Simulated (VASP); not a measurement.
Here is a VASP 6.6.1 calculation.

Contents of INCAR:

```
PREC = Accurate
ENCUT = 500
EDIFF = 1E-6
ISMEAR = 0
SIGMA = 0.014
LREAL = False
LASPH = True
NELM = 120
ALGO = Normal
ISIF = 2
LWAVE = False
LCHARG = True
GGA = PE
LELF = True
LVHAR = True
NBANDS = 18
GGA_COMPAT = False
```

File KPOINTS:

```
regular mesh
0
Gamma
  7 7 7
```

The input POSCAR:

```
BiTe
1.0
    2.4227077728      1.3987509848      3.3172919545
   -2.4227077728      1.3987509848      3.3172919545
    0.0000000000     -2.7975019696      3.3172919545
Bi Te
1 1
Direct
    0.5000000000      0.5000000000      0.5000000000
    0.0000000000      0.0000000000      0.0000000000
```

Potentials or basis: VASP PAW PBE potentials, release 64 (Bi_d, Te).

Launch:

```bash
$ cat potpaw_PBE.64/Bi_d/POTCAR potpaw_PBE.64/Te/POTCAR > POTCAR
$ mpirun -np 1 vasp_std > vasp.out
```

Question: What does it give for the band gap on the k mesh?

Answer: Zero (an odd number of electrons rules out a gap without spin polarisation).

Question: Predict the pressure.

Answer: 0.1 GPa.

Stress tensor (GPa, compression positive):
```
 0.20  0.00  0.00
 0.00  0.20  0.00
 0.00  0.00 -0.05
```

Caveat: spin-orbit coupling is left out, which moves the levels of the heavy elements; an odd number of electrons without spin polarisation forces a metal; a magnetic or distorted state may lie lower.

Run time: the PBE single point behind this (2 atoms in its input) took 26 s on one MPI rank of Intel Xeon 8481C. The host was shared with other jobs, which can slow a run.
